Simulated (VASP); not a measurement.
Here is a VASP 6.6.1 calculation.

File INCAR:

```
SYSTEM = HC24
PREC     = Accurate       ! precision mode
ENCUT    = 520            ! plane-wave cutoff, eV
EDIFF    = 1E-7           ! SCF threshold, eV
ISMEAR   = 0              ! smearing method
SIGMA    = 0.1            ! smearing width, eV
LREAL    = .FALSE.        ! projectors in reciprocal space
LASPH    = .TRUE.         ! aspherical terms in the spheres
NELM     = 120            ! most SCF steps
ALGO     = Normal         ! electronic algorithm
ISIF     = 2              ! what is computed and relaxed
LWAVE    = .FALSE.        ! write WAVECAR
LCHARG   = .FALSE.        ! write CHGCAR
LDIPOL   = .TRUE.       
IDIPOL   = 3            
DIPOL    = 0.5 0.5 0.468
GGA      = PE             ! functional
IVDW     = 12             ! dispersion correction
IBRION   = 2              ! ionic algorithm
NSW      = 90             ! ionic steps
EDIFFG   = -0.03          ! ionic threshold
GGA_COMPAT= .FALSE.      
NELMIN   = 4            
NELMDL   = -8           
KPAR     = 4
```

File KPOINTS:

```
regular mesh
0
G
  6 6 1
  0 0 0
```

POSCAR

```
HC24
1.0
    4.9299480836      0.0000000000      0.0000000000
   -2.4649740418      4.2694602798      0.0000000000
    0.0000000000      0.0000000000     25.7441730399
C H
24 1
Selective dynamics
Direct
    0.0000000000      0.0000000000      0.3301718018  F F F
    0.0000000000      0.5000000000      0.3301718018  F F F
    0.5000000000      0.0000000000      0.3301718018  F F F
    0.5000000000      0.5000000000      0.3301718018  F F F
    0.1666666667      0.3333333333      0.3301718018  F F F
    0.1666666667      0.8333333333      0.3301718018  F F F
    0.6666666667      0.3333333333      0.3301718018  F F F
    0.6666666667      0.8333333333      0.3301718018  F F F
    0.0000000000      0.0000000000      0.4611562586  T T T
    0.0000000000      0.5000000000      0.4611562586  T T T
    0.5000000000      0.0000000000      0.4611562586  T T T
    0.5000000000      0.5000000000      0.4611562586  T T T
    0.3333333333      0.1666666667      0.4611562586  T T T
    0.3333333333      0.6666666667      0.4611562586  T T T
    0.8333333333      0.1666666667      0.4611562586  T T T
    0.8333333333      0.6666666667      0.4611562586  T T T
    0.0000000000      0.0000000000      0.5921407154  T T T
    0.0000000000      0.5000000000      0.5921407154  T T T
    0.5000000000      0.0000000000      0.5921407154  T T T
    0.5000000000      0.5000000000      0.5921407154  T T T
    0.1666666667      0.3333333333      0.5921407154  T T T
    0.1666666667      0.8333333333      0.5921407154  T T T
    0.6666666667      0.3333333333      0.5921407154  T T T
    0.6666666667      0.8333333333      0.5921407154  T T T
    0.6666666667      0.8333333333      0.6340919561  T T T
```

Potentials or basis: VASP PAW PBE potentials, release 64 (C, H).

Launch:

```sh
$ cat potpaw_PBE.64/C/POTCAR potpaw_PBE.64/H/POTCAR > POTCAR
$ mpirun -np 4 vasp_std > vasp.out
```

(1) Estimate the dispersion energy per atom.

(2) Predict the energy gained by relaxing.

(3) What does it give for the band gap on the k mesh?

Answers

(1) -0.128 eV.

(2) 34.3 meV/atom.

(3) zero (an odd number of electrons rules out a gap without spin polarisation).

Caveat: an odd number of electrons without spin polarisation forces a metal; a magnetic or distorted state may lie lower.

A run of the PBE+D3(BJ) relaxation behind this (25 atoms in its input) took 38 min (wall time) on 4 MPI ranks of Intel Xeon Platinum 8488C (Sapphire Rapids). The host was shared with other jobs, which can slow a run.
